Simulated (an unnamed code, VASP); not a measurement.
One calculation of Zn4SeS3, two programs

INCAR

```
ALGO = Normal ; EDIFF = 1E-7
ENCUT = 520 ; GGA = PE
ISIF = 2 ; ISMEAR = 0
LASPH = T ; LCHARG = F
LREAL = F ; LWAVE = F
NBANDS = 46 ; NELM = 80
PREC = Accurate ; SIGMA = 0.02
```

Contents of KPOINTS:

```
k-points
0
Gamma
  12 12 2
```

Contents of POSCAR:

```
Zn4SeS3
1.0
    3.8952319121     -0.0000000289      0.0000000000
   -1.9476159311      3.3733698039      0.0000000000
    0.0000000000      0.0000000000     12.7871985000
Zn Se S
4 1 3
Direct
    0.6666666667      0.3333333333      0.0000430000
    0.6666666667      0.3333333333      0.5113190000
    0.0000000000      0.0000000000      0.2443610000
    0.0000000000      0.0000000000      0.7552170000
    0.0000000000      0.0000000000      0.4385320000
    0.6666666667      0.3333333333      0.1849940000
    0.6666666667      0.3333333333      0.6953930000
    0.0000000000      0.0000000000      0.9401410000
```

Input for the unnamed code:

```yaml
crystal:
  lattice:
    - [3.8952319121, -2.89e-08, 0.0]
    - [-1.9476159311, 3.3733698039, 0.0]
    - [0.0, 0.0, 12.7871985]
  atoms:
    - { symbol: Zn, position: [0.6666666667, 0.3333333333, 4.3e-05] }
    - { symbol: Zn, position: [0.6666666667, 0.3333333333, 0.511319] }
    - { symbol: Zn, position: [0.0, 0.0, 0.244361] }
    - { symbol: Zn, position: [0.0, 0.0, 0.755217] }
    - { symbol: Se, position: [0.0, 0.0, 0.438532] }
    - { symbol: S, position: [0.6666666667, 0.3333333333, 0.184994] }
    - { symbol: S, position: [0.6666666667, 0.3333333333, 0.695393] }
    - { symbol: S, position: [0.0, 0.0, 0.940141] }
basis:
  ecutwfc: 420
kpoints:
  mp_grid: { grid: [12, 12, 2] }
  band_path:
    path:
      - [[0.0, 0.0, 0.0], [0.5, 0.0, 0.0], [0.33333333, 0.33333333, 0.0], [0.0, 0.0, 0.0], [0.0, 0.0, 0.5], [0.5, 0.0, 0.5], [0.33333333, 0.33333333, 0.5], [0.0, 0.0, 0.5]]
      - [[0.5, 0.0, 0.5], [0.5, 0.0, 0.0]]
      - [[0.33333333, 0.33333333, 0.5], [0.33333333, 0.33333333, 0.0]]
    npoints: 14
hamiltonian:
  xc: pbe
scf:
  occupations: { method: gaussian, width: 0.02 }
  n_extra_bands: 20
output:
  forces: true
  stress: true
  eigenvalues: true
  populations: true
  dos: { projected: true, de: 0.02, nscf_kmesh: { grid: [18, 18, 3] } }
  bader: true
  write_density: true
  write_potential: true
  elf: true
  volumetric_format: npy
```

Alike in both runs: task single point; functional PBE; k mesh 12 × 12 × 2; occupations gaussian, width 0.02 eV; no spin polarisation.

|  | VASP | unnamed code |
| --- | --- | --- |
| version | VASP 6.6.1 | unnamed code |
| potentials or method | VASP PAW PBE potentials, release 64 (Zn, Se, S) | scalar-relativistic, plane waves, PAW |
| plane-wave cutoff (eV) | 520 | 420 |
| valence electrons in the cell | 72 | 82 |

|  | VASP | unnamed code | unnamed code less VASP |
| --- | --- | --- | --- |
| gap on the k mesh at the Fermi level (eV) | 1.51 | 1.51 | +0.001 |
| least direct gap on the mesh (eV) | 1.51 | 1.51 | +0.001 |
| pressure (GPa) | 0.2 | 0.0 | -0.17 |

VASP's potentials hold 72 valence electrons a cell and the unnamed code's 82, so a difference there can come from the potentials and not from the codes.

How long it took:

|  | unnamed code | VASP |
| --- | --- | --- |
| wall time | 84 s | not given |
| run on | 4 threads | 1 core |
| processor | AMD EPYC 7R43 (Zen 3) | AMD EPYC 9R14 (Zen 4) |
| launch command | `dft run input.yaml --threads 4 --pin off --max-ram 8192MiB --backend cpu --events-out ev --progress --plain --runs-dir out` | `mpirun -np 1 vasp_std > vasp.out` |

Each time is that of a single run on a shared host, so it is rough. A time includes anything else that the run computed. The unnamed code was a development build. These times show the scale of the cost.
